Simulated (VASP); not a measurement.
Here is a VASP 6.6.1 calculation.

Contents of POSCAR:

```
BAs
1.0
    0.0000000000      4.7837352089      4.7837352089
    4.7837352089      0.0000000000      4.7837352089
    4.7837352089      4.7837352089      0.0000000000
B As
8 8
Direct
    0.0094431439     -0.0050158504     -0.0014778201
   -0.0090313318      0.0130637456      0.4958166363
    0.0008499634      0.5114095771     -0.0063701268
   -0.0102988560      0.4941437803      0.5132821724
    0.4951176009     -0.0031001925      0.0097569155
    0.5069859418     -0.0002375759      0.4857103076
    0.5011022549      0.5017701430      0.0032904204
    0.4866787977      0.4901206688      0.5126424003
    0.1145269285      0.1282879326      0.1311653912
    0.1316043787      0.1199467518      0.6211638751
    0.1317024192      0.6196926399      0.1251811553
    0.1132620173      0.6300393664      0.6175466181
    0.6298485113      0.1326700731      0.1195207249
    0.6245834833      0.1219250177      0.6278485052
    0.6356138806      0.6159041777      0.1385493701
    0.6216219900      0.6312230649      0.6171988773
```

The input INCAR.step1:

```
SYSTEM = BAs
ALGO     = Normal         ! electronic algorithm
EDIFF    = 1E-4           ! SCF threshold, eV
ENCUT    = 520            ! plane-wave cutoff, eV
GGA      = PE             ! functional
ISMEAR   = -1             ! smearing method
LASPH    = .TRUE.         ! aspherical terms in the spheres
LCHARG   = .FALSE.        ! write CHGCAR
LREAL    = Auto         
LWAVE    = .TRUE.         ! write WAVECAR
NBANDS   = 46             ! bands
NELM     = 100            ! most SCF steps
PREC     = Accurate       ! precision mode
SIGMA    = 0.069          ! smearing width, eV
```

Contents of INCAR.step2:

```
SYSTEM = BAs
ALGO     = Normal         ! electronic algorithm
EDIFF    = 1E-7           ! SCF threshold, eV
ENCUT    = 520            ! plane-wave cutoff, eV
ISIF     = 2              ! what is computed and relaxed
ISMEAR   = -1             ! smearing method
ISTART   = 1            
LASPH    = .TRUE.         ! aspherical terms in the spheres
LCHARG   = .FALSE.        ! write CHGCAR
LMIXTAU  = .TRUE.       
LREAL    = Auto         
LWAVE    = .FALSE.        ! write WAVECAR
METAGGA  = R2SCAN         ! meta-GGA
NBANDS   = 46             ! bands
NELM     = 100            ! most SCF steps
PREC     = Accurate       ! precision mode
SIGMA    = 0.069          ! smearing width, eV
```

The input KPOINTS:

```
k-points
0
G
  2 2 2
  0 0 0
```

Potentials or basis: VASP PAW PBE potentials, release 64 (B, As).

The run is started by

```bash
$ cat potpaw_PBE.64/B/POTCAR potpaw_PBE.64/As/POTCAR > POTCAR
$ cp INCAR.step1 INCAR
$ mpirun -np 1 vasp_std > vasp.out
$ cp INCAR.step2 INCAR
$ mpirun -np 1 vasp_std > vasp.out
```

Problem. What does it give for the largest force?

Solution. 1.826 eV/Å.

Problem. What does it give for the band gap on the k mesh?

Solution. 1.35 eV.

Problem. What does it give for the pressure?

Solution. 1.1 GPa.

Forces in eV/Å, atoms in the order of the input:
```
B    0.131 -0.366 -0.272
B   -0.395  0.762 -0.452
B   -0.618  0.491 -0.465
B   -1.102 -0.668  0.539
B   -0.083  0.120  0.218
B    0.850  0.352  0.087
B   -0.114  0.016  0.834
B    0.087  0.020  1.056
As  -0.710 -0.057  1.285
As   0.485  0.026 -0.105
As   0.706  0.051 -0.129
As   0.773  0.795  0.406
As  -0.962 -0.259 -0.372
As   0.376 -0.149 -0.988
As   0.327 -1.746 -0.423
As   0.249  0.611 -1.218
```

Caveat: the k points lie up to 0.57 Å⁻¹ apart; the PAW data sets were made with another functional, which shifts forces and pressure a little. A k mesh can miss the band edges.

Run time: the r2SCAN single point behind this (16 atoms in its input) took 6.2 min of wall time on one MPI rank of AMD EPYC 7R13 (Zen 3). The host was shared, so the time is rough.
